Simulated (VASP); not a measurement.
SiRu, 2 atoms in the cell. It takes space group Pm-3m (No. 221, cubic). Conventional cell: a = 2.758 Å, b = 2.758 Å, c = 2.758 Å, α = 90.00°, β = 90.00°, γ = 90.00°. Si (site symmetry m-3m) has 8 Ru at 2.39 Å and 6 Si at 2.76 Å within 3.2 Å. Ru (site symmetry m-3m) has 8 Si at 2.39 Å and 6 Ru at 2.76 Å within 3.2 Å. 

* Program: VASP 6.6.1
* Task: single point
* Functional: PBEsol
* Potentials or basis: VASP PAW PBE potentials, release 64 (Si, Ru_pv)
* Cutoff: 500 eV
* k mesh: 6 × 6 × 6
* Occupations: gaussian, width 0.1 eV
* Spin: no spin polarisation
* Dipole correction: no
* Further INCAR settings: ALGO = Normal; EDIFF = 1e-06; NBANDS = 16

Potentials or basis: VASP PAW PBE potentials, release 64 (Si, Ru_pv).

The run is started by

```bash
$ cat potpaw_PBE.64/Si/POTCAR potpaw_PBE.64/Ru_pv/POTCAR > POTCAR
$ mpirun -np 1 vasp_std > vasp.out
```

Hardware: 1 thread of AMD EPYC 7R43 64-Core Processor (Zen 3), with other jobs on the host.

Q: Estimate the wall time of this run.

A: Wall time 8.4 s on 1 thread of AMD EPYC 7R43 64-Core Processor (Zen 3), with other jobs on the host, peak memory 0.09 GiB. Counts: scf iterations 12, k points 20.
